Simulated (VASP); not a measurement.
# SnTe (Fm-3m) in VASP: single point with PBE

Aim: the single point of SnTe with PBE.

All numbers are computed with VASP 6.6.1; they aren't measurements. Logs are shortened: lines on timing, memory, paths and dates and some standing lists are left out, and cuts for length are marked.

**1. The cell of the first run**

Symmetry: Fm-3m, No. 225, cubic system. Conventional cell: a = 6.411 Å, b = 6.411 Å, c = 6.411 Å, α = 90.00°, β = 90.00°, γ = 90.00°. Within 4.2 Å of Sn (site symmetry m-3m) lie 6 Te at 3.21 Å. Within 4.2 Å of Te (site symmetry m-3m) lie 6 Sn at 3.21 Å.

**2. Single point, PBE**

Input file INCAR:

```
PREC = Accurate ; ENCUT = 500
EDIFF = 1E-6 ; ISMEAR = 0
SIGMA = 0.01 ; LREAL = F
LASPH = T ; NELM = 120
ALGO = Normal ; ISIF = 2
LWAVE = F ; LCHARG = T
GGA = PE ; LELF = T
LVHAR = T ; NBANDS = 17
GGA_COMPAT = F
```

Input file KPOINTS:

```
regular mesh
0
Gamma
  10 10 10
```

Input file POSCAR:

```
SnTe
1.0
    0.0000000000      3.2054535093      3.2054535093
    3.2054535093      0.0000000000      3.2054535093
    3.2054535093      3.2054535093      0.0000000000
Sn Te
1 1
Direct
    0.0000000000      0.0000000000      0.0000000000
    0.5000000000      0.5000000000      0.5000000000
```

Potentials or basis: VASP PAW PBE potentials, release 64 (Sn_d, Te).

On the command line:

```console
> cat potpaw_PBE.64/Sn_d/POTCAR potpaw_PBE.64/Te/POTCAR > POTCAR
> mpirun -np 1 vasp_std > vasp.out
```

OUTCAR:

```text
PREC = Accurate
   ENCUT = 500
   EDIFF = 1E-6
   ISMEAR = 0
   LREAL = F
   LASPH = T
   NELM = 120
   ISIF = 2
   GGA = PE

 ion  position               nearest neighbor table
   1  0.000  0.000  0.000-   2 3.21   2 3.21   2 3.21   2 3.21   2 3.21   2 3.21
   2  0.500  0.500  0.500-   1 3.21   1 3.21   1 3.21   1 3.21   1 3.21   1 3.21

  LATTYP: Found a face centered cubic cell.
 ALAT       =     6.4109070186

  Lattice vectors:

 A1 = (   0.0000000000,   3.2054535093,   3.2054535093)
 A2 = (   3.2054535093,   0.0000000000,   3.2054535093)
 A3 = (   3.2054535093,   3.2054535093,   0.0000000000)

Analysis of symmetry for initial positions (statically):
=====================================================================
 Subroutine PRICEL returns:
 Original cell was already a primitive cell.

 Routine SETGRP: Setting up the symmetry group for a
 face centered cubic supercell.

 Subroutine GETGRP returns: Found 48 space group operations
 (whereof 48 operations were pure point group operations)
 out of a pool of 48 trial point group operations.

The static configuration has the point symmetry O_h .

Analysis of symmetry for dynamics (positions and initial velocities):
=====================================================================
 Subroutine PRICEL returns:
 Original cell was already a primitive cell.

 Routine SETGRP: Setting up the symmetry group for a
 face centered cubic supercell.

 Subroutine GETGRP returns: Found 48 space group operations
 (whereof 48 operations were pure point group operations)
 out of a pool of 48 trial point group operations.

The dynamic configuration has the point symmetry O_h .

 Subroutine INISYM returns: Found 48 space group operations
 (whereof 48 operations are pure point group operations),
 and found     1 'primitive' translations

----------------------------------------------------------------------------------------

                                     Primitive cell

  volume of cell :      65.8716

  direct lattice vectors                    reciprocal lattice vectors
     0.000000000  3.205453509  3.205453509    -0.155984168  0.155984168  0.155984168
     3.205453509  0.000000000  3.205453509     0.155984168 -0.155984168  0.155984168
     3.205453509  3.205453509  0.000000000     0.155984168  0.155984168 -0.155984168

  length of vectors
     4.533195826  4.533195826  4.533195826     0.270172505  0.270172505  0.270172505

  position of ions in fractional coordinates (direct lattice)
     0.000000000  0.000000000  0.000000000
     0.500000000  0.500000000  0.500000000

  ion indices of the primitive-cell ions
   primitive index   ion index
                 1           1
                 2           2

----------------------------------------------------------------------------------------

 KPOINTS: regular mesh

Automatic generation of k-mesh.
 Grid dimensions read from file:
 generate k-points for:   10   10   10

 Generating k-lattice:

  Cartesian coordinates                     Fractional coordinates (reciprocal lattice)
    -0.015598417  0.015598417  0.015598417     0.100000000  0.000000000  0.000000000
     0.015598417 -0.015598417  0.015598417     0.000000000  0.100000000  0.000000000
     0.015598417  0.015598417 -0.015598417     0.000000000  0.000000000  0.100000000

  Length of vectors
     0.027017250  0.027017250  0.027017250

  Shift w.r.t. Gamma in fractional coordinates (k-lattice)
     0.000000000  0.000000000  0.000000000

 Subroutine IBZKPT returns following result:
 ===========================================

 Found     47 irreducible k-points:

 Following reciprocal coordinates:
            Coordinates               Weight
  0.000000  0.000000  0.000000      1.000000
  0.100000  0.000000  0.000000      8.000000
  0.200000  0.000000  0.000000      8.000000
  0.300000  0.000000  0.000000      8.000000
  0.400000  0.000000  0.000000      8.000000
  0.500000  0.000000  0.000000      4.000000
[... 16 lines left out ...]
  0.300000  0.300000  0.000000      6.000000
  0.400000  0.300000  0.000000     24.000000
 [... further k-points ...]
   k-points           NKPTS =     47   k-points in BZ     NKDIM =     47   number of bands    NBANDS=     17
   number of dos      NEDOS =    301   number of ions     NIONS =      2
   total plane-waves  NPLWV =  46656
   dimension x,y,z NGX =    36 NGY =   36 NGZ =   36
   dimension x,y,z NGXF=    72 NGYF=   72 NGZF=   72
   ions per type =               1   1
   NGX,Y,Z   is equivalent  to a cutoff of  13.20, 13.20, 13.20 a.u.
   NGXF,Y,Z  is equivalent  to a cutoff of  26.40, 26.40, 26.40 a.u.
 SYSTEM =  unknown system
   PREC   = accura    normal or accurate (medium, high low for compatibility)
   ISTART =      0    job   : 0-new  1-cont  2-samecut
   ICHARG =      2    charge: 1-file 2-atom 10-const
   ISPIN  =      1    spin polarized calculation?
   LNONCOLLINEAR =      F non collinear calculations
   LSORBIT =      F    spin-orbit coupling
   LASPH  =      T    aspherical Exc in radial PAW
   ENCUT  =  500.0 eV  36.75 Ry    6.06 a.u.   8.27  8.27  8.27*2*pi/ulx,y,z
   NELM   =    120;   NELMIN=  2; NELMDL= -5     # of ELM steps
   EDIFF  = 0.1E-05   stopping-criterion for ELM
   LREAL  =      F    real-space projection
   EDIFFG = 0.1E-04   stopping-criterion for IOM
   NSW    =      0    number of steps for IOM
   IBRION =     -1    ionic relax: 0-MD 1-quasi-New 2-CG
   NFREE  =      0    steps in history (QN), initial steepest desc. (CG)
   ISIF   =      2    stress and relaxation
   ISYM   =      2    0-nonsym 1-usesym 2-fastsym
   POTIM  = 0.5000    time-step for ionic-motion
   TEBEG  =    0.0;   TEEND  =   0.0 temperature during run
   PSTRESS=    0.0 pullay stress
   NELECT =      20.0000    total number of electrons
   NUPDOWN=      -1.0000    fix difference up-down
   EMIN   =  10.00;   EMAX   =-10.00  energy-range for DOS
   EFERMI =   0.00;   METHOD = LEGACY
   ISMEAR =     0;   SIGMA  =   0.01  broadening in eV -4-tet -1-fermi 0-gaus
   EFERMI_NEDOS =   21; number of points for ismear=-14 and -15
   IALGO  =     38    algorithm
   IMIX   =      4    mixing-type and parameters
     AMIX     =   0.40;   BMIX     =  1.00
     AMIX_MAG =   1.60;   BMIX_MAG =  1.00
  volume/ion in A,a.u.               =      32.94       222.26
  Fermi-wavevector in a.u.,A,eV,Ry     =   1.100319  2.079302 16.472605  1.210702
  Thomas-Fermi vector in A             =   2.236728
   LORBIT       =      0    0 simple, 1 ext, 2 COOP (PROOUT), +10 PAW based schemes
   GGA     = PE    functional components
   LHFCALC =     F    Hartree Fock is set to
   AEXX    =    0.0000 exact exchange contribution
   IVDW    =     0    specifies the selected vdW correction
   LEPSILON=     F    determine dielectric tensor
   LRPA    =     F    only Hartree local field effects (RPA)
 non-spin polarized calculation
 Gauss-broadening in eV      SIGMA  =   0.01
  energy-cutoff  :      500.00
  volume of cell :       65.87
 maximum number of plane-waves:      1695
 NGX is ok and might be reduce to    36

 number of electron      20.0000005 magnetization

 Free energy of the ion-electron system (eV)
  ---------------------------------------------------
  ext. energy  EPLUGINS =         0.00000000
  ---------------------------------------------------
  free energy    TOTEN  =        -7.56495435 eV

  energy without entropy =       -7.56495431  energy(sigma->0) =       -7.56495433

 E-fermi :   6.3462     XC(G=0):  -9.2637

 val. band max:        6.3197964285   @ k =   0.5000   0.0000   0.0000
 cond. band min:       6.3725910934   @ k =   0.5000   0.0000   0.0000
 fundamental gap:      0.0527946649
 Fermi energy:         6.3461936949

 k-point     1 :       0.0000    0.0000    0.0000
  band No.  band energies     occupation
      1     -15.5593      2.00000
      2     -15.5593      2.00000
      3     -15.5563      2.00000
      4     -15.5563      2.00000
      5     -15.5563      2.00000
      6      -6.1041      2.00000
[... 9 lines left out ...]
     16      11.1709      0.00000
     17      13.1497      0.00000

 k-point     2 :       0.1000    0.0000    0.0000
  band No.  band energies     occupation
      1     -15.5596      2.00000
      2     -15.5596      2.00000
      3     -15.5562      2.00000
      4     -15.5559      2.00000
      5     -15.5559      2.00000
      6      -6.0260      2.00000
[... 9 lines left out ...]
     16      11.3700      0.00000
     17      13.7551      0.00000

 k-point     3 :       0.2000    0.0000    0.0000
  band No.  band energies     occupation
      1     -15.5606      2.00000
      2     -15.5606      2.00000
      3     -15.5558      2.00000
      4     -15.5545      2.00000
      5     -15.5545      2.00000
      6      -5.8013      2.00000
[... 9 lines left out ...]
     16      11.9288      0.00000
     17      15.1251      0.00000

 k-point     4 :       0.3000    0.0000    0.0000
  band No.  band energies     occupation
      1     -15.5619      2.00000
      2     -15.5619      2.00000
      3     -15.5554      2.00000
      4     -15.5527      2.00000
      5     -15.5527      2.00000
      6      -5.4665      2.00000
[... 9 lines left out ...]
     16      12.8108      0.00000
     17      16.7676      0.00000
[... 343 lines left out ...]
      1     -15.5621      2.00000
      2     -15.5618      2.00000
      3     -15.5550      2.00000
      4     -15.5533      2.00000
      5     -15.5520      2.00000
      6      -5.3598      2.00000
[... 9 lines left out ...]
     16      14.3016      0.00000
     17      14.7448      0.00000

 k-point    23 :       0.3000    0.3000    0.0000
  band No.  band energies     occupation
      1     -15.5674      2.00000
      2     -15.5583      2.00000
      3     -15.5569      2.00000
      4     -15.5508      2.00000
      5     -15.5508      2.00000
      6      -5.2804      2.00000
[... 9 lines left out ...]
     16      14.8279      0.00000
     17      14.8349      0.00000

 k-point    24 :       0.4000    0.3000    0.0000
  band No.  band energies     occupation
      1     -15.5688      2.00000
      2     -15.5582      2.00000
      3     -15.5570      2.00000
      4     -15.5499      2.00000
      5     -15.5496      2.00000
      6      -5.0313      2.00000
[... 9 lines left out ...]
     16      15.4041      0.00000
     17      15.8562      0.00000

 [... further k-points ...]

------------------------ aborting loop because EDIFF is reached ----------------------------------------

  FORCE on cell =-STRESS in cart. coord.  units (eV):
  Direction    XX          YY          ZZ          XY          YZ          ZX
  --------------------------------------------------------------------------------------
  -------------------------------------------------------------------------------------
  Total       -0.0249012     -0.0249012     -0.0249012      0.0000000      0.0000000      0.0000000
  in kB       -0.6056638     -0.6056638     -0.6056638      0.0000000      0.0000000      0.0000000
  external PRESSURE =      -0.6056638 kB  Pullay stress =       0.0000000 kB

 VOLUME and BASIS-vectors are now :
 -----------------------------------------------------------------------------
  energy-cutoff  :      500.00
  volume of cell :       65.87
      direct lattice vectors                 reciprocal lattice vectors
     0.000000000  3.205453509  3.205453509    -0.155984168  0.155984168  0.155984168
     3.205453509  0.000000000  3.205453509     0.155984168 -0.155984168  0.155984168
     3.205453509  3.205453509  0.000000000     0.155984168  0.155984168 -0.155984168

 POSITION                                       TOTAL-FORCE (eV/Angst)
 -----------------------------------------------------------------------------------
      0.00000      0.00000      0.00000         0.000000      0.000000     -0.000000
      3.20545      3.20545      3.20545         0.000000      0.000000      0.000000
 -----------------------------------------------------------------------------------
    total drift:                               -0.000000      0.000000      0.000000

  FREE ENERGIE OF THE ION-ELECTRON SYSTEM (eV)
  ---------------------------------------------------
  free  energy   TOTEN  =        -7.5649543478 eV

  energy  without entropy=       -7.5649543053  energy(sigma->0) =       -7.56495433
```

Wall time 40 s (1 thread of Intel Xeon (Emerald Rapids), shared host); peak memory 0.23 GiB.

Results:

- Free energy: -7.5650 eV
- Pressure: -0.1 GPa
- Band gap on the k mesh: 0.05 eV

Caveat: semilocal functionals underestimate gaps, and a narrow one can read as zero; spin-orbit coupling is left out, which moves the levels of the heavy elements. A k mesh can miss the band edges.
